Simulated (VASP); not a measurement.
A run of VASP 6.6.1:

The input POSCAR:

```
MoS2
1.0
    3.1730199293      0.0000000000      0.0000000000
   -1.5865099647      2.7479158655      0.0000000000
    0.0000000000      0.0000000000     11.9384601209
Mo S
2 4
Direct
    0.3333333333      0.6666666667      0.2500000000
    0.6666666667      0.3333333333      0.7500000000
    0.6666666667      0.3333333333      0.3797824553
    0.6666666667      0.3333333333      0.1202175447
    0.3333333333      0.6666666667      0.8797824553
    0.3333333333      0.6666666667      0.6202175447
```

File INCAR.step1:

```
SYSTEM = MoS2
PREC     = Accurate       ! precision mode
ENCUT    = 520            ! plane-wave cutoff, eV
ISMEAR   = 0              ! smearing method
SIGMA    = 0.01           ! smearing width, eV
LREAL    = .FALSE.        ! projectors in reciprocal space
LASPH    = .TRUE.         ! aspherical terms in the spheres
NELM     = 80             ! most SCF steps
NBANDS   = 35             ! bands
GGA      = PE             ! functional
ALGO     = Normal         ! electronic algorithm
EDIFF    = 1E-4           ! SCF threshold, eV
LWAVE    = .TRUE.         ! write WAVECAR
LCHARG   = .FALSE.        ! write CHGCAR
```

The input INCAR.step2:

```
SYSTEM = MoS2
PREC     = Accurate       ! precision mode
ENCUT    = 520            ! plane-wave cutoff, eV
EDIFF    = 1E-7           ! SCF threshold, eV
ISMEAR   = 0              ! smearing method
SIGMA    = 0.01           ! smearing width, eV
LREAL    = .FALSE.        ! projectors in reciprocal space
LASPH    = .TRUE.         ! aspherical terms in the spheres
NELM     = 80             ! most SCF steps
ALGO     = Normal         ! electronic algorithm
ISIF     = 2              ! what is computed and relaxed
LWAVE    = .FALSE.        ! write WAVECAR
LCHARG   = .TRUE.         ! write CHGCAR
METAGGA  = R2SCAN         ! meta-GGA
LMIXTAU  = .TRUE.       
LELF     = .TRUE.         ! ELF
LVHAR    = .TRUE.       
NBANDS   = 35             ! bands
ISTART   = 1
```

KPOINTS

```
Automatic mesh
0
G
  12 12 2
  0 0 0
```

Potentials or basis: VASP PAW PBE potentials, release 64 (Mo_sv, S).

Launch:

```sh
$ cat potpaw_PBE.64/Mo_sv/POTCAR potpaw_PBE.64/S/POTCAR > POTCAR
$ cp INCAR.step1 INCAR
$ mpirun -np 1 vasp_std > vasp.out
$ cp INCAR.step2 INCAR
$ mpirun -np 1 vasp_std > vasp.out
```

Hardware: 1 thread of AMD EPYC 7R13, with other jobs on the host.

Task: Estimate the wall time of this run.

Result: It took 6.5 min on 1 thread of AMD EPYC 7R13, with other jobs on the host, peak memory 0.29 GiB. Counts: k points 38.
